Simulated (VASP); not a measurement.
Crystal: V.

```
CELL_PARAMETERS angstrom
-1.51329 1.51329 1.51329
1.51329 -1.51329 1.51329
1.51329 1.51329 -1.51329
ATOMIC_POSITIONS crystal
V 0.00000 0.00000 0.00000
```

Base run:

| Property | Result |
| --- | --- |
| Program | VASP 6.6.1 |
| Functional | PBE |
| Potentials or basis | VASP PAW PBE potentials, release 64 (V_sv) |
| Cutoff | 500 eV |
| k mesh | 12 × 12 × 12 |
| Occupations | fermi-dirac, width 0.1 eV |
| Spin | collinear spin, ferromagnetic start |
| Starting moments | [1.2] μB |
| Fixed moment | 1.2 μB |

Its results: pressure 2.5 GPa; site moments V +0.99 μB.

Problem. The run is repeated on the same cell with these changes: fixed moment from 1.2 μB to 0.3 μB; moments at the start from [1.2] to [0.3]. What comes out?

Solution. Pressure -4.4 GPa; site moments V +0.25 μB.

Caveats: the total moment is fixed, so each spin has its own Fermi level and the state may be an excited one; the cell stands under tension (at least some runs).

Of two timed runs behind this (PBE single point), the shorter needed 22 s of wall time and the longer 27 s, on one MPI rank of Intel Xeon (Emerald Rapids) or Intel Xeon 8481C. Launch command: `mpirun -np 1 vasp_std > vasp.out`. The hosts were shared with other jobs.
